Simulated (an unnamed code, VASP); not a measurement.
## Ag2ClF: VASP beside the unnamed code

File POSCAR:

```
Ag2ClF
1.0
    1.9625646115      1.1330872067      5.3810692714
   -1.9625646115      1.1330872067      5.3810692714
    0.0000000000     -2.2661744135      5.3810692714
F Cl Ag
1 1 2
Direct
    1.0000000000      0.0000000000      0.0000000000
    0.5000000000      0.5000000000      0.5000000000
    0.2656404912      0.2656404912      0.2656404912
    0.7343595088      0.7343595088      0.7343595088
```

The input INCAR.step1:

```
SYSTEM = Ag2ClF
PREC     = Accurate       ! precision mode
ENCUT    = 770            ! plane-wave cutoff, eV
ISMEAR   = -1             ! smearing method
SIGMA    = 0.02           ! smearing width, eV
LREAL    = .FALSE.        ! projectors in reciprocal space
LASPH    = .TRUE.         ! aspherical terms in the spheres
NELM     = 120            ! most SCF steps
NBANDS   = 34             ! bands
GGA      = PE             ! functional
ALGO     = Normal         ! electronic algorithm
EDIFF    = 1E-5           ! SCF threshold, eV
LWAVE    = .TRUE.         ! write WAVECAR
LCHARG   = .FALSE.        ! write CHGCAR
GGA_COMPAT= .FALSE.
```

INCAR.step2

```
SYSTEM = Ag2ClF
PREC     = Accurate       ! precision mode
ENCUT    = 770            ! plane-wave cutoff, eV
EDIFF    = 1E-6           ! SCF threshold, eV
ISMEAR   = -1             ! smearing method
SIGMA    = 0.02           ! smearing width, eV
LREAL    = .FALSE.        ! projectors in reciprocal space
LASPH    = .TRUE.         ! aspherical terms in the spheres
NELM     = 120            ! most SCF steps
ALGO     = Normal         ! electronic algorithm
ISIF     = 2              ! what is computed and relaxed
LWAVE    = .FALSE.        ! write WAVECAR
LCHARG   = .TRUE.         ! write CHGCAR
METAGGA  = R2SCAN         ! meta-GGA
LMIXTAU  = .TRUE.       
LELF     = .TRUE.         ! ELF
LVHAR    = .TRUE.       
NBANDS   = 34             ! bands
ISTART   = 1            
GGA_COMPAT= .FALSE.
```

File KPOINTS:

```
regular mesh
0
G
  6 6 6
  0 0 0
```

Input for the unnamed code:

```yaml
crystal:
  lattice:
    - [1.9625646115, 1.1330872067, 5.3810692714]
    - [-1.9625646115, 1.1330872067, 5.3810692714]
    - [0.0, -2.2661744135, 5.3810692714]
  atoms:
    - { symbol: F, position: [1.0, 0.0, 0.0] }
    - { symbol: Cl, position: [0.5, 0.5, 0.5] }
    - { symbol: Ag, position: [0.2656404912, 0.2656404912, 0.2656404912] }
    - { symbol: Ag, position: [0.7343595088, 0.7343595088, 0.7343595088] }
kpoints:
  mp_grid: { grid: [6, 6, 6] }
hamiltonian:
  xc: r2scan
scf:
  occupations: { method: fermi_dirac, width: 0.02 }
  n_extra_bands: 5
output:
  forces: true
  stress: true
  eigenvalues: true
```

Alike in both runs: task single point; functional r2SCAN; k mesh 6 × 6 × 6; occupations fermi-dirac, width 0.02 eV; no spin polarisation.

```csv
,VASP,unnamed code
version,VASP 6.6.1,unnamed code
potentials or method,"VASP PAW PBE potentials, release 64 (F, Cl, Ag_sv_GW)","plane waves, PAW"
plane-wave cutoff (eV),770,500
valence electrons in the cell,52,52
```

|  | VASP | unnamed code | unnamed code less VASP |
| --- | --- | --- | --- |
| pressure (GPa) | -2.0 | -1.8 | +0.22 |
| traceless stress, the component that is largest in VASP (GPa) | 0.30 | 0.29 | -0.009 |

VASP's potentials were made for PBE, not for r2SCAN. With one functional, cell and mesh, what is left measures potentials, basis and numerics.

Cost of the runs:

- unnamed code: 4.1 s of wall time on 2 threads of an Arm Neoverse V2, started by `dft run input.yaml --threads 2 --pin off --max-ram 2764MiB --backend cpu --events-out ev --progress --plain --runs-dir out`.

Each run was timed once on a host shared with other jobs, which can slow it. A time includes anything else that the run computed. The unnamed code was a development build.
